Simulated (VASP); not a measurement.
Here is a VASP 6.6.1 calculation.

The input INCAR:

```
PREC = Accurate ; ENCUT = 600
EDIFF = 1E-6 ; ISMEAR = 0
SIGMA = 0.1 ; LREAL = False
LASPH = True ; NELM = 120
ALGO = Normal ; ISIF = 2
LWAVE = False ; LCHARG = False
GGA = PE ; NBANDS = 25
GGA_COMPAT = False
```

The input KPOINTS:

```
regular mesh
0
Gamma
  6 6 4
```

The input POSCAR:

```
B3O
1.0
    3.4553507156      0.0000000000      0.0000000000
   -1.7276753578      2.9924214987      0.0000000000
    0.0000000000      0.0000000000      6.0365830201
B O
6 2
Direct
    0.0000000000      0.0000000000      0.2500000000
    0.0000000000      0.0000000000      0.7500000000
    0.3333333333      0.6666666667      0.5833000000
    0.6666666667      0.3333333333      0.0833000000
    0.3333333333      0.6666666667      0.9167000000
    0.6666666667      0.3333333333      0.4167000000
    0.3333333333      0.6666666667      0.2500000000
    0.6666666667      0.3333333333      0.7500000000
```

Potentials or basis: VASP PAW PBE potentials, release 64 (B, O).

The run is started by

```sh
$ cat potpaw_PBE.64/B/POTCAR potpaw_PBE.64/O/POTCAR > POTCAR
$ mpirun -np 1 vasp_std > vasp.out
```

**Question.** Estimate the pressure.

**Answer.** -4.3 GPa.

**Question.** Estimate the band gap on the k mesh.

**Answer.** Zero (bands 15 and 16 overlap by 2.09 eV).

**Question.** Predict the largest force.

**Answer.** 0.125 eV/Å.

Forces on the atoms (eV/Å):
```
B    0.000  0.000  0.000
B    0.000  0.000  0.000
B    0.000  0.000 -0.125
B    0.000  0.000 -0.125
B    0.000  0.000  0.125
B    0.000  0.000  0.125
O    0.000  0.000  0.000
O    0.000  0.000  0.000
```

Caveat: the stress differs along the axes, from -13 to 0 GPa.

The PBE single point behind this (8 atoms in its input) took 24 s (wall time) on one MPI rank of Intel Xeon 8481C. The host was shared with other jobs, which can slow a run.
